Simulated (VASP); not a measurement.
O, 2 atoms in the cell. The structure is cubic, space group Fd-3m (No. 227). Conventional cell: a = 4.342 Å, b = 4.342 Å, c = 4.342 Å, α = 90.00°, β = 90.00°, γ = 90.00°. O (site symmetry -43m) has 4 O at 1.88 Å within 2.5 Å. 

| Property | Result |
| --- | --- |
| Program | VASP 6.6.1 |
| Task | single point |
| Functional | PBE |
| Potentials or basis | VASP PAW PBE potentials, release 64 (O) |
| Cutoff | 600 eV |
| k mesh | 10 × 10 × 10 |
| Occupations | methfessel-paxton, width 0.12 eV |
| Spin | no spin polarisation |
| Dipole correction | no |
| Further INCAR settings | ALGO = Normal; EDIFF = 1e-06; NBANDS = 13 |

Potentials or basis: VASP PAW PBE potentials, release 64 (O).

Launch:

```bash
$ cat potpaw_PBE.64/O/POTCAR > POTCAR
$ mpirun -np 1 vasp_std > vasp.out
```

Hardware: 1 thread of Intel(R) Xeon(R) Platinum 8259CL CPU @ 2.50GHz (Skylake/Cascade Lake), with other jobs on the host.

Q: How long does it take, and how much memory?

A: Run time: 19 s on 1 thread of Intel(R) Xeon(R) Platinum 8259CL CPU @ 2.50GHz (Skylake/Cascade Lake), on a shared host, peak memory 0.15 GiB. Counts: scf iterations 10, k points 47.
